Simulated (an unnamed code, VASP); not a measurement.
## One calculation of TiC3, two programs

```
Ti C
1.0
     2.30213    1.32913    1.79416
    -2.30213    1.32913    1.79416
     0.00000   -2.65827    1.79416
Ti C
1 3
Direct
  0.00000 0.00000 0.00000
  0.50000 0.00000 0.50000
  0.50000 0.50000 0.00000
  0.00000 0.50000 0.50000
```

Alike in both runs: functional PBE; k mesh 5 × 5 × 5; occupations gaussian, width 0.2 eV; no spin polarisation.

The unnamed code relaxed the structure, and its values are those at the end. VASP's run is a single point on that final structure, the one shown.

```csv
,VASP,unnamed code
version,VASP 6.6.1,unnamed code
potentials or method,"VASP PAW PBE potentials, release 64 (Ti_sv, C)","scalar-relativistic, plane waves, PAW"
plane-wave cutoff (eV),600,420
valence electrons in the cell,24,24
```

VASP gave:

```
gap on the k mesh at the Fermi level (eV) : none
pressure (GPa)                            : -0.1
```

Estimate the unnamed code's values.

gap on the k mesh at the Fermi level (eV): none; pressure (GPa): -0.3.

A gap of «none» marks a metal or a gap that the smearing closes. With one functional, cell and mesh, what is left measures potentials, basis and numerics.

The k mesh is coarse, so the values compare programs but aren't converged.

Cost of the runs:

|  | unnamed code | VASP |
| --- | --- | --- |
| wall time | 3.8 s | not given |
| run on | 1 thread | 1 core |
| processor | AMD EPYC 9R45 (Zen 5) | Intel Xeon 8259CL |
| launch command | `dft run input.yaml --threads 1 --pin off --max-ram 2560MiB --backend cpu --events-out ev --progress --plain --runs-dir out` | `mpirun -np 1 vasp_std > vasp.out` |

Each time is that of a single run on a host shared with other jobs, which can slow it. The unnamed code's time covers its whole relaxation, of 8 steps. The unnamed code was a development build.
